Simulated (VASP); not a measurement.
# MgZn3Se3S: single point with PBE

MgZn3Se3S:

```
Mg Zn Se S
1.0
     3.77563    2.17986    3.12437
    -3.77563    2.17986    3.12437
     0.00000   -4.35972    3.12437
Mg Zn Se S
1 3 3 1
Direct
  0.00000 0.00000 0.00000
  0.50000 0.50000 0.00000
  0.00000 0.50000 0.50000
  0.50000 0.00000 0.50000
  0.00000 0.00000 0.50000
  0.50000 0.00000 0.00000
  0.00000 0.50000 0.00000
  0.50000 0.50000 0.50000
```

The cell was generated, and may not be a known phase.

| Quantity | Value |
| --- | --- |
| Program | VASP 6.6.1 |
| Task | single point |
| Functional | PBE |
| Potentials or basis | VASP PAW PBE potentials, release 64 (Mg, Zn, Se, S) |
| Cutoff | 600 eV |
| k mesh | 2 × 2 × 2 |
| Occupations | gaussian, width 0.15 eV |
| Spin | no spin polarisation |
| Dipole correction | no |
| Further INCAR settings | ALGO = Normal; EDIFF = 1e-06; NBANDS = 41 |

The pressure is 0.1 GPa. The band gap on the k mesh is zero (bands 31 and 32 overlap by 0.33 eV).

Stress tensor (GPa, compression positive):
```
 0.34  0.00  0.00
 0.00  0.34  0.00
 0.00  0.00 -0.45
```

Levels at points of the mesh, in eV from the Fermi level:
| k point | band 27 | band 28 | band 29 | band 30 | band 31 | band 32 | band 33 | band 34 | band 35 | band 36 |
| --- | --- | --- | --- | --- | --- | --- | --- | --- | --- | --- |
| (0.00, 0.00, 0.00) | -2.06 | -2.06 | -0.70 | -0.70 | -0.45 | -0.33 | -0.33 | 0.18 | 2.14 | 4.80 |
| (0.50, 0.00, 0.00) | -2.96 | -1.43 | -1.38 | -1.33 | -1.27 | 2.45 | 2.53 | 3.22 | 4.11 | 5.57 |
| (0.50, 0.50, 0.00) | -2.40 | -0.99 | -0.26 | -0.21 | -0.15 | 3.71 | 3.71 | 3.80 | 4.42 | 5.59 |
| (0.50, 0.50, 0.50) | -0.16 | -0.16 | 0.01 | 0.01 | 0.01 | 3.35 | 3.59 | 3.59 | 3.69 | 5.11 |

Run time: 60 s on 1 thread of Intel(R) Xeon(R) Processor (Emerald Rapids), on a shared host, peak memory 0.34 GiB.

Caveat: the k points lie up to 0.59 Å⁻¹ apart; semilocal functionals underestimate gaps, and a narrow one can read as zero.
